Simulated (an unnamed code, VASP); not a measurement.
## KSi4I3 in VASP and in the unnamed code

The input INCAR:

```
SYSTEM = KSi4I3
ALGO = Normal
EDIFF = 1E-6
ENCUT = 520
GGA = PE
ISIF = 2
ISMEAR = 0
LASPH = .True.
LCHARG = .False.
LREAL = .False.
LWAVE = .False.
NBANDS = 33
NELM = 100
PREC = Accurate
SIGMA = 0.1
```

KPOINTS

```
k-points
0
Gamma
  6 6 6
  0 0 0
```

File POSCAR:

```
KSi4I3
1.0
    6.2749176448      0.0000000000      0.0000000000
    0.0000000000      6.2749176448      0.0000000000
    0.0000000000      0.0000000000      6.2749176448
K Si I
1 4 3
Direct
    0.0000000000      0.0000000000      0.0000000000
    0.5000000000      0.0000000000      0.0000000000
    0.0000000000      0.5000000000      0.0000000000
    0.0000000000      0.0000000000      0.5000000000
    0.5000000000      0.5000000000      0.5000000000
    0.0000000000      0.5000000000      0.5000000000
    0.5000000000      0.0000000000      0.5000000000
    0.5000000000      0.5000000000      0.0000000000
```

Input for the unnamed code:

```yaml
crystal:
  lattice:
    - [6.2749176448, 0.0, 0.0]
    - [0.0, 6.2749176448, 0.0]
    - [0.0, 0.0, 6.2749176448]
  atoms:
    - { symbol: K, position: [0.0, 0.0, 0.0] }
    - { symbol: Si, position: [0.5, 0.0, 0.0] }
    - { symbol: Si, position: [0.0, 0.5, 0.0] }
    - { symbol: Si, position: [0.0, 0.0, 0.5] }
    - { symbol: Si, position: [0.5, 0.5, 0.5] }
    - { symbol: I, position: [0.0, 0.5, 0.5] }
    - { symbol: I, position: [0.5, 0.0, 0.5] }
    - { symbol: I, position: [0.5, 0.5, 0.0] }
basis:
  ecutwfc: 420
kpoints:
  mp_grid: { grid: [6, 6, 6] }
  band_path:
    path:
      - [[0.0, 0.0, 0.0], [0.0, 0.5, 0.0], [0.5, 0.5, 0.0], [0.0, 0.0, 0.0], [0.5, 0.5, 0.5], [0.0, 0.5, 0.0]]
      - [[0.5, 0.5, 0.5], [0.5, 0.5, 0.0]]
    npoints: 14
hamiltonian:
  xc: pbe
scf:
  occupations: { method: gaussian, width: 0.1 }
  n_extra_bands: 20
output:
  forces: true
  stress: true
  eigenvalues: true
  populations: true
  dos: { projected: true, de: 0.02, nscf_kmesh: { grid: [8, 8, 8] } }
  bader: true
  write_density: true
  write_potential: true
  elf: true
  volumetric_format: npy
```

Alike in both runs: task single point; functional PBE; k mesh 6 × 6 × 6; occupations gaussian, width 0.1 eV; no spin polarisation.

```csv
,VASP,unnamed code
version,VASP 6.6.1,unnamed code
potentials or method,"VASP PAW PBE potentials, release 64 (K_sv, Si, I)","scalar-relativistic, plane waves, PAW"
plane-wave cutoff (eV),520,420
valence electrons in the cell,46,76
```

|  | VASP | unnamed code | unnamed code less VASP |
| --- | --- | --- | --- |
| gap on the k mesh at the Fermi level (eV) | none | none | - |
| pressure (GPa) | 0.0 | 0.0 | 0.00 |

A gap of «none» marks a metal or a gap that the smearing closes. VASP's potentials hold 46 valence electrons a cell and the unnamed code's 76, so a difference there can come from the potentials and not from the codes.

Neither program's run includes spin-orbit coupling.

How long it took:

- unnamed code: 108 s of wall time on 1 thread of an Arm Neoverse V2, started by `dft run input.yaml --threads 1 --pin off --max-ram 2048MiB --backend cpu --events-out ev --progress --plain --runs-dir out`.

Each run was timed once on a shared host, so it is rough. A time includes anything else that the run computed. The unnamed code was a development build.
